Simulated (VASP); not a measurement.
# MgSe (F-43m) in VASP: further runs, part 2 of 2

VASP 6.6.1. Earlier steps stand in the parts before.

**3. Single point, r2SCAN**

POSCAR reads:

```
MgSe
1.0
    0.0000000000      2.9689000000      2.9689000000
    2.9689000000      0.0000000000      2.9689000000
    2.9689000000      2.9689000000      0.0000000000
Mg Se
1 1
Direct
    0.0000000000      0.0000000000      0.0000000000
    0.2500000000      0.2500000000      0.2500000000
```

INCAR.step1 reads:

```
SYSTEM = MgSe
  PREC = Accurate
  ENCUT = 660
  ISMEAR = 0
  SIGMA = 0.01
  LREAL = .FALSE.
  LASPH = .TRUE.
  NELM = 120
  NBANDS = 11
  GGA = PE
  ALGO = Normal
  EDIFF = 1E-5
  LWAVE = .TRUE.
  LCHARG = .FALSE.
  GGA_COMPAT = .FALSE.
```

INCAR.step2 reads:

```
SYSTEM = MgSe
  PREC = Accurate
  ENCUT = 660
  EDIFF = 1E-6
  ISMEAR = 0
  SIGMA = 0.01
  LREAL = .FALSE.
  LASPH = .TRUE.
  NELM = 120
  ALGO = Normal
  ISIF = 2
  LWAVE = .FALSE.
  LCHARG = .FALSE.
  METAGGA = R2SCAN
  LMIXTAU = .TRUE.
  NBANDS = 11
  ISTART = 1
  GGA_COMPAT = .FALSE.
```

KPOINTS reads:

```
regular mesh
0
G
  3 3 3
  0 0 0
```

Potentials or basis: VASP PAW PBE potentials, release 64 (Mg, Se).

Run with:

```bash
$ cat potpaw_PBE.64/Mg/POTCAR potpaw_PBE.64/Se/POTCAR > POTCAR
$ cp INCAR.step1 INCAR
$ mpirun -np 1 vasp_std > vasp.out
$ cp INCAR.step2 INCAR
$ mpirun -np 1 vasp_std > vasp.out
```

OUTCAR:

```text
SYSTEM = MgSe
   PREC = Accurate
   ENCUT = 660
   EDIFF = 1E-6
   ISMEAR = 0
   LREAL = .FALSE.
   LASPH = .TRUE.
   NELM = 120
   ISIF = 2
   METAGGA = R2SCAN
   ISTART = 1

 ion  position               nearest neighbor table
   1  0.000  0.000  0.000-   2 2.57   2 2.57   2 2.57   2 2.57
   2  0.250  0.250  0.250-   1 2.57   1 2.57   1 2.57   1 2.57

  LATTYP: Found a face centered cubic cell.
 ALAT       =     5.9378000000

  Lattice vectors:

 A1 = (   0.0000000000,   2.9689000000,   2.9689000000)
 A2 = (   2.9689000000,   0.0000000000,   2.9689000000)
 A3 = (   2.9689000000,   2.9689000000,   0.0000000000)

Analysis of symmetry for initial positions (statically):
=====================================================================
 Subroutine PRICEL returns:
 Original cell was already a primitive cell.

 Routine SETGRP: Setting up the symmetry group for a
 face centered cubic supercell.

 Subroutine GETGRP returns: Found 24 space group operations
 (whereof 24 operations were pure point group operations)
 out of a pool of 48 trial point group operations.

The static configuration has the point symmetry T_d .

Analysis of symmetry for dynamics (positions and initial velocities):
=====================================================================
 Subroutine PRICEL returns:
 Original cell was already a primitive cell.

 Routine SETGRP: Setting up the symmetry group for a
 face centered cubic supercell.

 Subroutine GETGRP returns: Found 24 space group operations
 (whereof 24 operations were pure point group operations)
 out of a pool of 48 trial point group operations.

The dynamic configuration has the point symmetry T_d .

 Subroutine INISYM returns: Found 24 space group operations
 (whereof 24 operations are pure point group operations),
 and found     1 'primitive' translations

----------------------------------------------------------------------------------------

                                     Primitive cell

  volume of cell :      52.3379

  direct lattice vectors                    reciprocal lattice vectors
     0.000000000  2.968900000  2.968900000    -0.168412543  0.168412543  0.168412543
     2.968900000  0.000000000  2.968900000     0.168412543 -0.168412543  0.168412543
     2.968900000  2.968900000  0.000000000     0.168412543  0.168412543 -0.168412543

  length of vectors
     4.198658645  4.198658645  4.198658645     0.291699082  0.291699082  0.291699082

  position of ions in fractional coordinates (direct lattice)
     0.000000000  0.000000000  0.000000000
     0.250000000  0.250000000  0.250000000

  ion indices of the primitive-cell ions
   primitive index   ion index
                 1           1
                 2           2

----------------------------------------------------------------------------------------

 KPOINTS: regular mesh

Automatic generation of k-mesh.
 Grid dimensions read from file:
 generate k-points for:    3    3    3

 Generating k-lattice:

  Cartesian coordinates                     Fractional coordinates (reciprocal lattice)
    -0.056137514  0.056137514  0.056137514     0.333333333  0.000000000  0.000000000
     0.056137514 -0.056137514  0.056137514     0.000000000  0.333333333  0.000000000
     0.056137514  0.056137514 -0.056137514     0.000000000  0.000000000  0.333333333

  Length of vectors
     0.097233027  0.097233027  0.097233027

  Shift w.r.t. Gamma in fractional coordinates (k-lattice)
     0.000000000  0.000000000  0.000000000

 Subroutine IBZKPT returns following result:
 ===========================================

 Found      4 irreducible k-points:

 Following reciprocal coordinates:
            Coordinates               Weight
  0.000000  0.000000  0.000000      1.000000
  0.333333  0.000000  0.000000      8.000000
  0.333333  0.333333  0.000000      6.000000
 -0.333333  0.333333  0.000000     12.000000
   k-points           NKPTS =      4   k-points in BZ     NKDIM =      4   number of bands    NBANDS=     11
   number of dos      NEDOS =    301   number of ions     NIONS =      2
   total plane-waves  NPLWV =  46656
   dimension x,y,z NGX =    36 NGY =   36 NGZ =   36
   dimension x,y,z NGXF=    72 NGYF=   72 NGZF=   72
   ions per type =               1   1
   NGX,Y,Z   is equivalent  to a cutoff of  14.25, 14.25, 14.25 a.u.
   NGXF,Y,Z  is equivalent  to a cutoff of  28.51, 28.51, 28.51 a.u.
 SYSTEM =  MgSe
   PREC   = accura    normal or accurate (medium, high low for compatibility)
   ISTART =      1    job   : 0-new  1-cont  2-samecut
   ICHARG =      0    charge: 1-file 2-atom 10-const
   ISPIN  =      1    spin polarized calculation?
   LNONCOLLINEAR =      F non collinear calculations
   LSORBIT =      F    spin-orbit coupling
   LASPH  =      T    aspherical Exc in radial PAW
   ENCUT  =  660.0 eV  48.51 Ry    6.96 a.u.   8.80  8.80  8.80*2*pi/ulx,y,z
   NELM   =    120;   NELMIN=  2; NELMDL=  0     # of ELM steps
   EDIFF  = 0.1E-05   stopping-criterion for ELM
   LREAL  =      F    real-space projection
   EDIFFG = 0.1E-04   stopping-criterion for IOM
   NSW    =      0    number of steps for IOM
   IBRION =     -1    ionic relax: 0-MD 1-quasi-New 2-CG
   NFREE  =      0    steps in history (QN), initial steepest desc. (CG)
   ISIF   =      2    stress and relaxation
   ISYM   =      2    0-nonsym 1-usesym 2-fastsym
   POTIM  = 0.5000    time-step for ionic-motion
   TEBEG  =    0.0;   TEEND  =   0.0 temperature during run
   PSTRESS=    0.0 pullay stress
   NELECT =       8.0000    total number of electrons
   NUPDOWN=      -1.0000    fix difference up-down
   EMIN   =  10.00;   EMAX   =-10.00  energy-range for DOS
   EFERMI =   0.00;   METHOD = LEGACY
   ISMEAR =     0;   SIGMA  =   0.01  broadening in eV -4-tet -1-fermi 0-gaus
   EFERMI_NEDOS =   21; number of points for ismear=-14 and -15
   IALGO  =     38    algorithm
   IMIX   =      4    mixing-type and parameters
     AMIX     =   0.40;   BMIX     =  1.00
     AMIX_MAG =   1.60;   BMIX_MAG =  1.00
  volume/ion in A,a.u.               =      26.17       176.60
  Fermi-wavevector in a.u.,A,eV,Ry     =   0.875318  1.654111 10.424537  0.766182
  Thomas-Fermi vector in A             =   1.994972
   LORBIT       =      0    0 simple, 1 ext, 2 COOP (PROOUT), +10 PAW based schemes
   METAGGA = R2SCAN    functional components
   LHFCALC =     F    Hartree Fock is set to
   AEXX    =    0.0000 exact exchange contribution
   IVDW    =     0    specifies the selected vdW correction
   LEPSILON=     F    determine dielectric tensor
   LRPA    =     F    only Hartree local field effects (RPA)
 non-spin polarized calculation
 Gauss-broadening in eV      SIGMA  =   0.01
  energy-cutoff  :      660.00
  volume of cell :       52.34
 maximum number of plane-waves:      2016
   NGX = 17   NGY = 17   NGZ = 17

 number of electron       8.0000000 magnetization

 Free energy of the ion-electron system (eV)
  ---------------------------------------------------
  ext. energy  EPLUGINS =         0.00000000
  ---------------------------------------------------
  free energy    TOTEN  =       -21.29566867 eV

  energy without entropy =      -21.29566867  energy(sigma->0) =      -21.29566867

 E-fermi :   0.5296     XC(G=0):  -8.5337

 val. band max:        0.4374086062   @ k =   0.0000   0.0000   0.0000
 cond. band min:       3.7527685721   @ k =   0.0000   0.0000   0.0000
 fundamental gap:      3.3153599658
 Fermi energy:         0.5296026521

 k-point     1 :       0.0000    0.0000    0.0000
  band No.  band energies     occupation
      1     -11.5682      2.00000
      2       0.4374      2.00000
      3       0.4374      2.00000
      4       0.4374      2.00000
      5       3.7528      0.00000
      6       8.1841      0.00000
      7       8.1841      0.00000
      8       8.1841      0.00000
      9      11.3536      0.00000
     10      11.3536      0.00000
     11      13.0438      0.00000

 k-point     2 :       0.3333    0.0000    0.0000
  band No.  band energies     occupation
      1     -11.1429      2.00000
      2      -2.1959      2.00000
      3       0.1505      2.00000
      4       0.1505      2.00000
      5       5.3852      0.00000
      6       8.2084      0.00000
      7       8.2084      0.00000
      8       8.7764      0.00000
      9      11.5982      0.00000
     10      11.5982      0.00000
     11      11.9487      0.00000

 k-point     3 :       0.3333    0.3333    0.0000
  band No.  band energies     occupation
      1     -11.0027      2.00000
      2      -2.0018      2.00000
      3      -0.4535      2.00000
      4      -0.4535      2.00000
      5       5.0206      0.00000
      6       6.3183      0.00000
      7       9.8786      0.00000
      8      10.8849      0.00000
      9      10.8849      0.00000
     10      13.2027      0.00000
     11      16.2673      0.00000

 k-point     4 :      -0.3333    0.3333    0.0000
  band No.  band energies     occupation
      1     -10.8324      2.00000
      2      -2.1131      2.00000
      3      -1.6362      2.00000
      4      -0.2999      2.00000
      5       5.6462      0.00000
      6       7.9638      0.00000
      7       9.5689      0.00000
      8       9.8929      0.00000
      9      10.9771      0.00000
     10      11.7319      0.00000
     11      16.4847      0.00000

------------------------ aborting loop because EDIFF is reached ----------------------------------------

  FORCE on cell =-STRESS in cart. coord.  units (eV):
  Direction    XX          YY          ZZ          XY          YZ          ZX
  --------------------------------------------------------------------------------------
  -------------------------------------------------------------------------------------
  Total        0.1713090      0.1713090      0.1713090      0.0000000      0.0000000      0.0000000
  in kB        5.2441387      5.2441387      5.2441387      0.0000000      0.0000000      0.0000000
  external PRESSURE =       5.2441387 kB  Pullay stress =       0.0000000 kB

 VOLUME and BASIS-vectors are now :
 -----------------------------------------------------------------------------
  energy-cutoff  :      660.00
  volume of cell :       52.34
      direct lattice vectors                 reciprocal lattice vectors
     0.000000000  2.968900000  2.968900000    -0.168412543  0.168412543  0.168412543
     2.968900000  0.000000000  2.968900000     0.168412543 -0.168412543  0.168412543
     2.968900000  2.968900000  0.000000000     0.168412543  0.168412543 -0.168412543

 POSITION                                       TOTAL-FORCE (eV/Angst)
 -----------------------------------------------------------------------------------
      0.00000      0.00000      0.00000        -0.000000     -0.000000     -0.000000
      1.48445      1.48445      1.48445         0.000000      0.000000      0.000000
 -----------------------------------------------------------------------------------
    total drift:                                0.000000      0.000000      0.000000

  FREE ENERGIE OF THE ION-ELECTRON SYSTEM (eV)
  ---------------------------------------------------
  free  energy   TOTEN  =       -21.2956686676 eV

  energy  without entropy=      -21.2956686676  energy(sigma->0) =      -21.29566867
```

Run time: 1.9 min. Hardware: 1 thread of Intel Xeon 8259CL, shared host; peak memory 0.22 GiB.

What came out:

| Item | Value |
| --- | --- |
| Free energy | -21.2957 eV |
| Pressure | 0.5 GPa |
| Band gap on the k mesh | 3.32 eV, direct |

Caveat: the k points lie up to 0.61 Å⁻¹ apart; the PAW data sets were made with another functional, which shifts forces and pressure a little. r2SCAN opens gaps a little over a GGA but as a rule still falls short of measured ones.

**4. Single point, r2SCAN**

POSCAR is that of step 3.

INCAR.step1 reads:

```
  ALGO = Normal
  EDIFF = 1E-5
  ENCUT = 660
  GGA = PE
  GGA_COMPAT = False
  ISMEAR = 0
  LASPH = True
  LCHARG = False
  LREAL = False
  LWAVE = True
  NBANDS = 11
  NELM = 120
  PREC = Accurate
  SIGMA = 0.01
```

INCAR.step2 reads:

```
  ALGO = Normal
  EDIFF = 1E-6
  ENCUT = 660
  GGA_COMPAT = False
  ISIF = 2
  ISMEAR = 0
  ISTART = 1
  LASPH = True
  LCHARG = False
  LMIXTAU = True
  LREAL = False
  LWAVE = False
  METAGGA = R2SCAN
  NBANDS = 11
  NELM = 120
  PREC = Accurate
  SIGMA = 0.01
```

KPOINTS reads:

```
k-points
0
Gamma
  4 4 4
```

Run with:

```bash
$ cat potpaw_PBE.64/Mg/POTCAR potpaw_PBE.64/Se/POTCAR > POTCAR
$ cp INCAR.step1 INCAR
$ mpirun -np 1 vasp_std > vasp.out
$ cp INCAR.step2 INCAR
$ mpirun -np 1 vasp_std > vasp.out
```

It took 2.2 min on 1 thread of Intel Xeon 8259CL, shared host; peak memory 0.22 GiB.

It converged, with:

```yaml
Free_energy: -21.3825 eV
Pressure: 0.1 GPa
Band_gap_on_the_k_mesh: 3.33 eV, direct
```

Levels at points of the mesh, in eV from the valence-band top:
| k point | band 1 | band 2 | band 3 | band 4 | band 5 | band 6 | band 7 | band 8 | band 9 |
| --- | --- | --- | --- | --- | --- | --- | --- | --- | --- |
| (0.00, 0.00, 0.00) | -12.01 | 0.00 | 0.00 | 0.00 | 3.33 | 7.77 | 7.77 | 7.77 | 10.94 |
| (0.50, 0.00, 0.00) | -11.43 | -3.23 | -0.37 | -0.37 | 4.91 | 7.52 | 7.52 | 8.81 | 12.52 |
| (0.50, 0.50, 0.00) | -11.24 | -2.94 | -1.13 | -1.13 | 3.87 | 5.50 | 11.68 | 12.24 | 12.24 |

Caveat: the k points lie up to 0.46 Å⁻¹ apart; the PAW data sets were made with another functional, which shifts forces and pressure a little. r2SCAN opens gaps a little over a GGA but as a rule still falls short of measured ones.

**5. Single point, r2SCAN**

POSCAR is that of step 4.

INCAR.step1 reads:

```
ALGO = Normal
EDIFF = 1E-5
ENCUT = 660
GGA = PE
GGA_COMPAT = False
ISMEAR = 0
LASPH = True
LCHARG = False
LREAL = False
LWAVE = True
NBANDS = 11
NELM = 120
PREC = Accurate
SIGMA = 0.01
```

INCAR.step2 reads:

```
ALGO = Normal
EDIFF = 1E-6
ENCUT = 660
GGA_COMPAT = False
ISIF = 2
ISMEAR = 0
ISTART = 1
LASPH = True
LCHARG = False
LMIXTAU = True
LREAL = False
LWAVE = False
METAGGA = R2SCAN
NBANDS = 11
NELM = 120
PREC = Accurate
SIGMA = 0.01
```

KPOINTS reads:

```
k-points
0
Gamma
  7 7 7
```

Run with:

```bash
$ cat potpaw_PBE.64/Mg/POTCAR potpaw_PBE.64/Se/POTCAR > POTCAR
$ cp INCAR.step1 INCAR
$ mpirun -np 1 vasp_std > vasp.out
$ cp INCAR.step2 INCAR
$ mpirun -np 1 vasp_std > vasp.out
```

Run time: 2.8 min. Hardware: 1 thread of Intel Xeon 8259CL, shared host; peak memory 0.22 GiB.

It converged, with:

* Free energy: -21.3998 eV
* Pressure: 0.0 GPa
* Band gap on the k mesh: 3.34 eV, direct

Levels at points of the mesh, in eV from the valence-band top:
```
           k point  band 1  band 2  band 3  band 4  band 5  band 6  band 7  band 8
(0.00, 0.00, 0.00)  -12.02    0.00    0.00    0.00    3.34    7.78    7.78    7.78
```

Caveat: the PAW data sets were made with another functional, which shifts forces and pressure a little. r2SCAN opens gaps a little over a GGA but as a rule still falls short of measured ones.

**6. The runs side by side**

```tsv
k mesh	gap on the mesh (eV)	pressure (GPa)
2 × 2 × 2	3.22	3.1
3 × 3 × 3	3.32	0.5
4 × 4 × 4	3.33	0.1
7 × 7 × 7	3.34	0.0
```

Alike in all rows: task single point; level r2SCAN; potentials or basis VASP PAW PBE potentials, release 64 (Mg, Se); no spin polarisation; cell as given; cutoff (eV) 660; smearing gaussian 0.01 eV.

Caveats: some runs use coarse meshes; the PAW data sets were made with another functional, which shifts forces and pressure a little.

Total energies depend on the potentials used, so only differences within one code and one set of settings carry meaning.
